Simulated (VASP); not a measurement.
# SnO2 in VASP: further runs

Runs on SnO2. Level: PBE+D3(BJ). Tasks: single point.

All numbers are computed with VASP 6.6.1; they aren't measurements. Logs are shortened: lines on timing, memory, paths and dates and some standing lists are left out, and cuts for length are marked.

## 1. The cell of the first run

The cell holds a slab with vacuum, 3 atoms: a = 3.472 Å, b = 3.472 Å, c = 32.000 Å, α = 90.00°, β = 90.00°, γ = 120.00°.

## 2. Single point, PBE+D3(BJ)

The input, INCAR:

```
SYSTEM = SnO2
ALGO = Normal
DIPOL = 0.5 0.5 0.500
EDIFF = 1E-6
ENCUT = 520
GGA = PE
GGA_COMPAT = .FALSE.
IDIPOL = 3
ISIF = 2
ISMEAR = 0
IVDW = 12
LASPH = .TRUE.
LCHARG = .FALSE.
LDIPOL = .TRUE.
LREAL = .FALSE.
LWAVE = .FALSE.
NBANDS = 20
NELM = 120
NELMDL = -8
PREC = Accurate
SIGMA = 0.02
```

The input, KPOINTS:

```
k-points
0
G
  9 9 1
  0 0 0
```

The input, POSCAR:

```
SnO2
1.0
    3.4720000000      0.0000000000      0.0000000000
   -1.7360000000      3.0068402019      0.0000000000
    0.0000000000      0.0000000000     32.0000000000
Sn O
1 2
Direct
    0.0000000000      0.0000000000      0.5000000000
    0.3333333333      0.6666666667      0.5350312500
    0.6666666667      0.3333333333      0.4649687500
```

Potentials or basis: VASP PAW PBE potentials, release 64 (Sn_d, O).

Command:

```console
> cat potpaw_PBE.64/Sn_d/POTCAR potpaw_PBE.64/O/POTCAR > POTCAR
> mpirun -np 1 vasp_std > vasp.out
```

OUTCAR:

```text
SYSTEM = SnO2
   EDIFF = 1E-6
   ENCUT = 520
   GGA = PE
   ISIF = 2
   ISMEAR = 0
   IVDW = 12
   LASPH = .TRUE.
   LREAL = .FALSE.
   NELM = 120
   NELMDL = -8
   PREC = Accurate
 IVDW          = 12

 ion  position               nearest neighbor table
   1  0.000  0.000  0.500-   2 2.30   3 2.30   2 2.30   3 2.30   3 2.30   2 2.30
   2  0.333  0.667  0.535-   1 2.30   1 2.30   1 2.30
   3  0.667  0.333  0.465-   1 2.30   1 2.30   1 2.30

  LATTYP: Found a hexagonal cell.
 ALAT       =     3.4720000000
 C/A-ratio  =     9.2165898618

  Lattice vectors:

 A1 = (   3.4720000000,   0.0000000000,   0.0000000000)
 A2 = (  -1.7360000000,   3.0068402019,   0.0000000000)
 A3 = (   0.0000000000,   0.0000000000,  32.0000000000)

Analysis of symmetry for initial positions (statically):
=====================================================================
 Subroutine PRICEL returns:
 Original cell was already a primitive cell.

 Routine SETGRP: Setting up the symmetry group for a
 hexagonal supercell.

 Subroutine GETGRP returns: Found 12 space group operations
 (whereof 12 operations were pure point group operations)
 out of a pool of 24 trial point group operations.

The static configuration has the point symmetry D_3d.

Analysis of symmetry for dynamics (positions and initial velocities):
=====================================================================
 Subroutine PRICEL returns:
 Original cell was already a primitive cell.

 Routine SETGRP: Setting up the symmetry group for a
 hexagonal supercell.

 Subroutine GETGRP returns: Found 12 space group operations
 (whereof 12 operations were pure point group operations)
 out of a pool of 24 trial point group operations.

The dynamic configuration has the point symmetry D_3d.

 Subroutine INISYM returns: Found 12 space group operations
 (whereof 12 operations are pure point group operations),
 and found     1 'primitive' translations

----------------------------------------------------------------------------------------

                                     Primitive cell

  volume of cell :     334.0720

  direct lattice vectors                    reciprocal lattice vectors
     3.472000000  0.000000000  0.000000000     0.288018433  0.166287520  0.000000000
    -1.736000000  3.006840202  0.000000000     0.000000000  0.332575040  0.000000000
     0.000000000  0.000000000 32.000000000     0.000000000  0.000000000  0.031250000

  length of vectors
     3.472000000  3.472000000 32.000000000     0.332575040  0.332575040  0.031250000

  position of ions in fractional coordinates (direct lattice)
     0.000000000  0.000000000  0.500000000
     0.333333333  0.666666667  0.535031250
     0.666666667  0.333333333  0.464968750

  ion indices of the primitive-cell ions
   primitive index   ion index
                 1           1
                 2           2
                 3           3

----------------------------------------------------------------------------------------

 KPOINTS: k-points

Automatic generation of k-mesh.
 Grid dimensions read from file:
 generate k-points for:    9    9    1

 Generating k-lattice:

  Cartesian coordinates                     Fractional coordinates (reciprocal lattice)
     0.032002048  0.018476391  0.000000000     0.111111111  0.000000000  0.000000000
     0.000000000  0.036952782  0.000000000     0.000000000  0.111111111  0.000000000
     0.000000000  0.000000000  0.031250000     0.000000000  0.000000000  1.000000000

  Length of vectors
     0.036952782  0.036952782  0.031250000

  Shift w.r.t. Gamma in fractional coordinates (k-lattice)
     0.000000000  0.000000000  0.000000000

 Subroutine IBZKPT returns following result:
 ===========================================

 Found     12 irreducible k-points:

 Following reciprocal coordinates:
            Coordinates               Weight
  0.000000  0.000000  0.000000      1.000000
  0.111111  0.000000  0.000000      6.000000
  0.222222 -0.000000  0.000000      6.000000
  0.333333 -0.000000  0.000000      6.000000
  0.444444 -0.000000  0.000000      6.000000
  0.111111  0.111111  0.000000      6.000000
  0.222222  0.111111  0.000000     12.000000
  0.333333  0.111111  0.000000     12.000000
  0.444444  0.111111  0.000000      6.000000
  0.222222  0.222222  0.000000      6.000000
  0.333333  0.222222  0.000000     12.000000
  0.333333  0.333333  0.000000      2.000000
   k-points           NKPTS =     12   k-points in BZ     NKDIM =     12   number of bands    NBANDS=     20
   number of dos      NEDOS =    301   number of ions     NIONS =      3
   total plane-waves  NPLWV = 188160
   dimension x,y,z NGX =    28 NGY =   28 NGZ =  240
   dimension x,y,z NGXF=    56 NGYF=   56 NGZF=  480
   ions per type =               1   2
   NGX,Y,Z   is equivalent  to a cutoff of  13.41, 13.41, 12.47 a.u.
   NGXF,Y,Z  is equivalent  to a cutoff of  26.81, 26.81, 24.94 a.u.
 SYSTEM =  SnO2
[... 96 lines left out ...]
      2     -26.8439      2.00000
      3     -26.7806      2.00000
      4     -26.7697      2.00000
      5     -26.7264      2.00000
      6     -23.1737      2.00000
[... 12 lines left out ...]
     19       2.4185      0.00000
     20       2.6537      0.00000

 k-point     4 :       0.3333   -0.0000    0.0000
  band No.  band energies     occupation
      1     -27.0163      2.00000
      2     -26.8264      2.00000
      3     -26.7855      2.00000
      4     -26.7649      2.00000
      5     -26.6873      2.00000
      6     -22.9030      2.00000
[... 12 lines left out ...]
     19       3.1894      0.00000
     20       3.4189      0.00000

 k-point     5 :       0.4444   -0.0000    0.0000
  band No.  band energies     occupation
      1     -27.0768      2.00000
      2     -26.8245      2.00000
      3     -26.7894      2.00000
      4     -26.7522      2.00000
      5     -26.6607      2.00000
      6     -22.6879      2.00000
[... 12 lines left out ...]
     19       4.1645      0.00000
     20       4.4742      0.00000

 k-point     6 :       0.1111    0.1111    0.0000
  band No.  band energies     occupation
      1     -26.8805      2.00000
      2     -26.8640      2.00000
      3     -26.7817      2.00000
      4     -26.7690      2.00000
      5     -26.7360      2.00000
      6     -23.2355      2.00000
[... 12 lines left out ...]
     19       2.2271      0.00000
     20       2.4474      0.00000

 k-point     7 :       0.2222    0.1111    0.0000
  band No.  band energies     occupation
      1     -26.9645      2.00000
      2     -26.8386      2.00000
      3     -26.7906      2.00000
      4     -26.7721      2.00000
      5     -26.7050      2.00000
      6     -22.9875      2.00000
[... 12 lines left out ...]
     19       2.9434      0.00000
     20       3.0167      0.00000

 k-point     8 :       0.3333    0.1111    0.0000
  band No.  band energies     occupation
      1     -27.0361      2.00000
      2     -26.8221      2.00000
      3     -26.8026      2.00000
      4     -26.7610      2.00000
      5     -26.6823      2.00000
      6     -22.7141      2.00000
[... 12 lines left out ...]
     19       3.8402      0.00000
     20       4.2303      0.00000

 k-point     9 :       0.4444    0.1111    0.0000
  band No.  band energies     occupation
      1     -27.0638      2.00000
      2     -26.8168      2.00000
      3     -26.8098      2.00000
      4     -26.7513      2.00000
      5     -26.6751      2.00000
      6     -22.5821      2.00000
[... 12 lines left out ...]
     19       4.6308      0.00000
     20       5.0615      0.00000

 k-point    10 :       0.2222    0.2222    0.0000
  band No.  band energies     occupation
      1     -26.9937      2.00000
      2     -26.8459      2.00000
      3     -26.7989      2.00000
      4     -26.7725      2.00000
      5     -26.6965      2.00000
      6     -22.7078      2.00000
[... 12 lines left out ...]
     19       3.6905      0.00000
     20       4.0279      0.00000

 k-point    11 :       0.3333    0.2222    0.0000
  band No.  band energies     occupation
      1     -27.0070      2.00000
      2     -26.8646      2.00000
      3     -26.7967      2.00000
      4     -26.7580      2.00000
      5     -26.7064      2.00000
      6     -22.4455      2.00000
[... 12 lines left out ...]
     19       4.5862      0.00000
     20       5.4347      0.00000

 k-point    12 :       0.3333    0.3333    0.0000
  band No.  band energies     occupation
      1     -26.9405      2.00000
      2     -26.9405      2.00000
      3     -26.7837      2.00000
      4     -26.7405      2.00000
      5     -26.7405      2.00000
      6     -22.1764      2.00000
[... 12 lines left out ...]
     19       5.2167      0.00000
     20       5.2167      0.00000

------------------------ aborting loop because EDIFF is reached ----------------------------------------

 vacuum level on the upper side and lower side of the slab       (xc-potential included)        -0.007        -0.007

 Edisp (eV)   -0.29576

 E8    (eV) :    -0.1248

  FORCE on cell =-STRESS in cart. coord.  units (eV):
  Direction    XX          YY          ZZ          XY          YZ          ZX
  --------------------------------------------------------------------------------------
  -------------------------------------------------------------------------------------
  Total      -7.80701    -7.80701    -4.25334    -0.00000     0.00000     0.00000
  in kB     -37.44169   -37.44169   -20.39860    -0.00000     0.00000     0.00000
  external pressure =      -31.76 kB  Pullay stress =        0.00 kB

 VOLUME and BASIS-vectors are now :
 -----------------------------------------------------------------------------
  energy-cutoff  :      520.00
  volume of cell :      334.07
      direct lattice vectors                 reciprocal lattice vectors
     3.472000000  0.000000000  0.000000000     0.288018433  0.166287520  0.000000000
    -1.736000000  3.006840202  0.000000000     0.000000000  0.332575040  0.000000000
     0.000000000  0.000000000 32.000000000     0.000000000  0.000000000  0.031250000

 POSITION                                       TOTAL-FORCE (eV/Angst)
 -----------------------------------------------------------------------------------
      0.00000      0.00000     16.00000         0.000000      0.000000     -0.000000
     -0.00000      2.00456     17.12100         0.000000     -0.000000     -1.873573
      1.73600      1.00228     14.87900        -0.000000      0.000000      1.873573
 -----------------------------------------------------------------------------------
    total drift:                                0.000000      0.000000      0.000000

  FREE ENERGIE OF THE ION-ELECTRON SYSTEM (eV)
  ---------------------------------------------------
  free  energy   TOTEN  =       -17.6506464463 eV

  energy  without entropy=      -17.6506464463  energy(sigma->0) =      -17.65064645

 vacuum level on the upper side and lower side of the slab         1.548         1.548
```

Run time: 3.1 min. Hardware: 1 thread of Intel Xeon (Emerald Rapids), shared host; peak memory 0.47 GiB.

Results:

```yaml
Free_energy: -17.6506 eV
Largest_force: 1.874 eV/Å
Band_gap_on_the_k_mesh: 1.45 eV (least direct gap 1.68 eV)
Dispersion_energy_per_atom: -0.099 eV
```

Forces on the atoms (eV/Å):
```
Sn   0.000  0.000  0.000
O    0.000  0.000 -1.874
O    0.000  0.000  1.874
```

Caveat: spin-orbit coupling is left out, which moves the levels of the heavy elements.

## 3. Single point, PBE+D3(BJ)

This run uses another cell than the first one.

The input, INCAR:

```
  ALGO = Normal
  DIPOL = 0.5 0.5 0.500
  EDIFF = 1E-6
  ENCUT = 520
  GGA = PE
  GGA_COMPAT = F
  IDIPOL = 3
  ISIF = 2
  ISMEAR = 0
  IVDW = 12
  LASPH = T
  LCHARG = F
  LDIPOL = T
  LREAL = F
  LWAVE = F
  NBANDS = 20
  NELM = 120
  NELMDL = -8
  PREC = Accurate
  SIGMA = 0.02
```

The input, KPOINTS:

```
k-points
0
Gamma
  9 9 1
```

The input, POSCAR:

```
SnO2
1.0
    3.3010000000      0.0000000000      0.0000000000
   -1.6505000000      2.8587498579      0.0000000000
    0.0000000000      0.0000000000     32.0000000000
Sn O
1 2
Direct
    0.0000000000      0.0000000000      0.5000000000
    0.3333333333      0.6666666667      0.5317343750
    0.6666666667      0.3333333333      0.4682656250
```

Potentials or basis: VASP PAW PBE potentials, release 64 (Sn_d, O).

Command:

```console
> cat potpaw_PBE.64/Sn_d/POTCAR potpaw_PBE.64/O/POTCAR > POTCAR
> mpirun -np 1 vasp_std > vasp.out
```

Wall time 3.2 min (1 thread of Intel Xeon 8481C, shared host); peak memory 0.47 GiB.

The run converged. Its results:

| Item | Value |
| --- | --- |
| Free energy | -18.4649 eV |
| Largest force | 0.405 eV/Å |
| Band gap on the k mesh | 2.18 eV (least direct gap 2.67 eV) |
| Dispersion energy per atom | -0.111 eV |

Forces in eV/Å, atoms in the order of the input:
```
Sn   0.000  0.000  0.000
O    0.000  0.000 -0.405
O    0.000  0.000  0.405
```

Levels at points of the mesh, in eV from the valence-band top:
```
           k point  band 9  band 10  band 11  band 12  band 13  band 14  band 15  band 16  band 17  band 18
(0.00, 0.00, 0.00)   -1.15    -1.15    -0.80    -0.80    -0.49     2.18     5.42     8.00     8.04     8.31
```

Caveat: spin-orbit coupling is left out, which moves the levels of the heavy elements.

## 4. Single point, PBE+D3(BJ)

This run uses another cell than the first one.

The input, INCAR:

```
PREC     = Accurate       # precision mode
ENCUT    = 520            # plane-wave cutoff, eV
EDIFF    = 1E-6           # SCF threshold, eV
ISMEAR   = 0              # smearing method
SIGMA    = 0.02           # smearing width, eV
LREAL    = False          # projectors in reciprocal space
LASPH    = True           # aspherical terms in the spheres
NELM     = 120            # most SCF steps
ALGO     = Normal         # electronic algorithm
ISIF     = 2              # what is computed and relaxed
LWAVE    = False          # write WAVECAR
LCHARG   = False          # write CHGCAR
LDIPOL   = True         
IDIPOL   = 3            
DIPOL    = 0.5 0.5 0.500
GGA      = PE             # functional
IVDW     = 12             # dispersion correction
NBANDS   = 20             # bands
GGA_COMPAT= False        
NELMDL   = -8
```

The input, KPOINTS:

```
regular mesh
0
Gamma
  9 9 1
```

The input, POSCAR:

```
SnO2
1.0
    2.9580000000      0.0000000000      0.0000000000
   -1.4790000000      2.5617031444      0.0000000000
    0.0000000000      0.0000000000     32.0000000000
Sn O
1 2
Direct
    0.0000000000      0.0000000000      0.5000000000
    0.3333333333      0.6666666667      0.5295312500
    0.6666666667      0.3333333333      0.4704687500
```

Command:

```console
> cat potpaw_PBE.64/Sn_d/POTCAR potpaw_PBE.64/O/POTCAR > POTCAR
> mpirun -np 1 vasp_std > vasp.out
```

Wall time 1.8 min (1 thread of Intel Xeon 8481C, shared host); peak memory 0.39 GiB.

It converged, with:

| Item | Value |
| --- | --- |
| Free energy | -17.0270 eV |
| Largest force | 4.091 eV/Å |
| Band gap on the k mesh | 4.68 eV (least direct gap 5.09 eV) |
| Dispersion energy per atom | -0.141 eV |

Forces on the atoms (eV/Å):
```
Sn   0.000  0.000  0.000
O    0.000  0.000  4.091
O    0.000  0.000 -4.091
```

Levels at points of the mesh, in eV from the valence-band top:
| k point | band 9 | band 10 | band 11 | band 12 | band 13 | band 14 | band 15 | band 16 | band 17 | band 18 |
| --- | --- | --- | --- | --- | --- | --- | --- | --- | --- | --- |
| (0.00, 0.00, 0.00) | -1.38 | -1.38 | -1.10 | -0.41 | -0.41 | 4.68 | 7.29 | 8.21 | 8.28 | 8.51 |

Caveat: spin-orbit coupling is left out, which moves the levels of the heavy elements.

## 5. Single point, PBE+D3(BJ)

This run uses another cell than the first one.

The input, INCAR:

```
PREC = Accurate
ENCUT = 520
EDIFF = 1E-6
ISMEAR = 0
SIGMA = 0.02
LREAL = F
LASPH = T
NELM = 120
ALGO = Normal
ISIF = 2
LWAVE = F
LCHARG = T
LDIPOL = T
IDIPOL = 3
DIPOL = 0.5 0.5 0.500
GGA = PE
IVDW = 12
LELF = T
LVHAR = T
LVACPOTAV = T
NBANDS = 20
GGA_COMPAT = F
NELMDL = -8
```

KPOINTS is that of step 4.

The input, POSCAR:

```
SnO2
1.0
    3.1290000000      0.0000000000      0.0000000000
   -1.5645000000      2.7097934884      0.0000000000
    0.0000000000      0.0000000000     32.0000000000
Sn O
1 2
Direct
    0.0000000000      0.0000000000      0.5000000000
    0.3333333333      0.6666666667      0.5284375000
    0.6666666667      0.3333333333      0.4715625000
```

Command:

```console
> cat potpaw_PBE.64/Sn_d/POTCAR potpaw_PBE.64/O/POTCAR > POTCAR
> mpirun -np 1 vasp_std > vasp.out
```

Wall time 92 s (1 thread of Intel Xeon 8481C, shared host); peak memory 0.39 GiB.

Results (log left out):

- Free energy: -18.0969 eV
- Largest force: 2.442 eV/Å
- Band gap on the k mesh: 3.41 eV (least direct gap 4.25 eV)
- Dispersion energy per atom: -0.125 eV
- Ionisation potential of the upper face: 8.05 eV

Forces on the atoms (eV/Å):
```
Sn   0.000  0.000  0.000
O    0.000  0.000  2.442
O    0.000  0.000 -2.442
```

Levels at points of the mesh, in eV from the valence-band top:
```csv
k point,band 10,band 11,band 12,band 13,band 14,band 15,band 16,band 17
"(0.00, 0.00, 0.00)",-1.45,-0.94,-0.84,-0.84,3.41,6.45,7.87,7.88
```

Caveat: spin-orbit coupling is left out, which moves the levels of the heavy elements.

## 6. Single point, PBE+D3(BJ)

This run uses another cell than the first one.

The input, INCAR:

```
SYSTEM = SnO2
  PREC = Accurate
  ENCUT = 520
  EDIFF = 1E-6
  ISMEAR = 0
  SIGMA = 0.02
  LREAL = .False.
  LASPH = .True.
  NELM = 120
  ALGO = Normal
  ISIF = 2
  LWAVE = .False.
  LCHARG = .False.
  LDIPOL = .True.
  IDIPOL = 3
  DIPOL = 0.5 0.5 0.500
  GGA = PE
  IVDW = 12
  NBANDS = 20
  GGA_COMPAT = .False.
  NELMDL = -8
```

The input, KPOINTS:

```
regular mesh
0
Gamma
  9 9 1
  0 0 0
```

The input, POSCAR:

```
SnO2
1.0
    3.0440000000      0.0000000000      0.0000000000
   -1.5220000000      2.6361813291      0.0000000000
    0.0000000000      0.0000000000     32.0000000000
Sn O
1 2
Direct
    0.0000000000      0.0000000000      0.5000000000
    0.3333333333      0.6666666667      0.5317343750
    0.6666666667      0.3333333333      0.4682656250
```

Potentials or basis: VASP PAW PBE potentials, release 64 (Sn_d, O).

Command:

```console
> cat potpaw_PBE.64/Sn_d/POTCAR potpaw_PBE.64/O/POTCAR > POTCAR
> mpirun -np 1 vasp_std > vasp.out
```

It took 1.9 min on 1 thread of Intel Xeon 8481C, shared host; peak memory 0.4 GiB.

It converged, with:

- Free energy: -18.0953 eV
- Largest force: 1.468 eV/Å
- Band gap on the k mesh: 3.79 eV (least direct gap 4.22 eV)
- Dispersion energy per atom: -0.132 eV

Forces on the atoms (eV/Å):
```
Sn   0.000  0.000  0.000
O    0.000  0.000  1.468
O    0.000  0.000 -1.468
```

Levels at points of the mesh, in eV from the valence-band top:
```csv
k point,band 10,band 11,band 12,band 13,band 14,band 15,band 16,band 17
"(0.00, 0.00, 0.00)",-1.13,-0.77,-0.43,-0.43,3.79,6.66,8.38,8.43
```

Caveat: spin-orbit coupling is left out, which moves the levels of the heavy elements.

## 7. Summary

```tsv
cell	gap on the mesh (eV)	largest force (eV/Å)
a = 3.472, b = 3.472, c = 32.000 Å, angles 90.0, 90.0, 120.0°, 3 atoms, atomic positions A	1.45	1.87
a = 3.301, b = 3.301, c = 32.000 Å, angles 90.0, 90.0, 120.0°, 3 atoms, atomic positions B	2.18	0.40
a = 2.958, b = 2.958, c = 32.000 Å, angles 90.0, 90.0, 120.0°, 3 atoms, atomic positions C	4.68	4.09
a = 3.129, b = 3.129, c = 32.000 Å, angles 90.0, 90.0, 120.0°, 3 atoms, atomic positions D	3.41	2.44
a = 3.044, b = 3.044, c = 32.000 Å, angles 90.0, 90.0, 120.0°, 3 atoms, atomic positions B	3.79	1.47
```

Alike in all rows: task single point; level PBE+D3(BJ); potentials or basis VASP PAW PBE potentials, release 64 (Sn_d, O); no spin polarisation; k mesh 9 × 9 × 1; cutoff (eV) 520; smearing gaussian 0.02 eV.

Caveats: spin-orbit coupling is left out, which moves the levels of the heavy elements.

Total energies depend on the potentials used, so only differences within one code and one set of settings carry meaning.
